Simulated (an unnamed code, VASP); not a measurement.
Ti in VASP and in the unnamed code

```
CELL_PARAMETERS angstrom
2.72325 1.57227 9.55310
-2.72325 1.57227 9.55310
0.00000 -3.14453 9.55310
ATOMIC_POSITIONS crystal
Ti 0.04694 0.54684 0.04694
Ti 0.04694 0.04694 0.54684
Ti 0.54684 0.04694 0.04694
Ti 0.95306 0.45316 0.95306
Ti 0.45316 0.95306 0.95306
Ti 0.95306 0.95306 0.45316
Ti 0.20950 0.70511 0.20950
Ti 0.20950 0.20950 0.70511
Ti 0.70511 0.20950 0.20950
Ti 0.79050 0.29489 0.79050
Ti 0.29489 0.79050 0.79050
Ti 0.79050 0.79050 0.29489
```

Alike in both runs: functional PBE; k mesh 3 × 3 × 3; occupations gaussian, width 0.1 eV; no spin polarisation.

The unnamed code relaxed the structure, and its values are those at the end. VASP's run is a single point on that final structure, the one shown.

|  | VASP | unnamed code |
| --- | --- | --- |
| version | VASP 6.6.1 | unnamed code |
| potentials or method | VASP PAW PBE potentials, release 64 (Ti_sv) | scalar-relativistic, plane waves, PAW |
| plane-wave cutoff (eV) | 550 | 420 |
| valence electrons in the cell | 144 | 144 |

```csv
,VASP,unnamed code,unnamed code less VASP
gap on the k mesh at the Fermi level (eV),none,none,-
pressure (GPa),-0.2,0.0,+0.23
rms of the force components (eV/Å),0.006,0.002,-0.0037
```

A gap of «none» marks a metal or a gap that the smearing closes.

The k mesh is coarse, so the values compare programs but aren't converged.
